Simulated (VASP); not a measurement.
Input of a VASP 6.6.1 run:

INCAR

```
SYSTEM = Si4N
  ALGO = Normal
  DIPOL = 0.5 0.5 0.379
  EDIFF = 1E-6
  ENCUT = 1000
  GGA = PE
  GGA_COMPAT = .FALSE.
  IDIPOL = 3
  ISIF = 2
  ISMEAR = 0
  IVDW = 12
  LASPH = .TRUE.
  LCHARG = .TRUE.
  LDIPOL = .TRUE.
  LELF = .TRUE.
  LREAL = .FALSE.
  LVACPOTAV = .TRUE.
  LVHAR = .TRUE.
  LWAVE = .FALSE.
  NBANDS = 32
  NELM = 120
  NELMDL = -8
  PREC = Accurate
  SIGMA = 0.05
```

File KPOINTS:

```
k-points
0
G
  9 9 1
  0 0 0
```

The input POSCAR:

```
Si4N
1.0
    3.8155170209      0.0000000000      0.0000000000
   -1.9077585104      3.3043346686      0.0000000000
    0.0000000000      0.0000000000     28.9874813843
Si N
8 2
Direct
    0.6666666667      0.3333333333      0.1379906018
    0.3333333333      0.6666666667      0.1654736894
    0.3333333333      0.6666666667      0.2468813277
    0.6666666667      0.3333333333      0.2743644153
    0.6666666667      0.3333333333      0.3556303104
    0.3333333333      0.6666666667      0.3827070033
    0.3333333333      0.6666666667      0.4657581680
    0.6666666667      0.3333333333      0.4894347735
    0.6666666667      0.3333333333      0.6170760801
    0.6666666667      0.3333333333      0.6550234956
```

Potentials or basis: VASP PAW PBE potentials, release 64 (Si, N_h).

Launch:

```console
$ cat potpaw_PBE.64/Si/POTCAR potpaw_PBE.64/N_h/POTCAR > POTCAR
$ mpirun -np 1 vasp_std > vasp.out
```

**Question.** Predict the largest force.

**Answer.** 0.648 eV/Å.

**Question.** Estimate the dispersion energy per atom.

**Answer.** -0.240 eV.

**Question.** What does it give for the band gap on the k mesh?

**Answer.** Zero (bands 21 and 22 overlap by 0.30 eV).

Forces on the atoms (eV/Å):
```
Si   0.000  0.000  0.480
Si   0.000  0.000 -0.648
Si   0.000  0.000  0.235
Si   0.000  0.000 -0.058
Si   0.000  0.000  0.025
Si   0.000  0.000  0.015
Si   0.000  0.000 -0.015
Si   0.000  0.000 -0.048
N    0.000  0.000 -0.393
N    0.000  0.000  0.407
```

The PBE+D3(BJ) single point behind this (10 atoms in its input) took 7.9 min of wall time on one MPI rank of AMD EPYC 9R45 (Zen 5). The host was shared with other jobs.
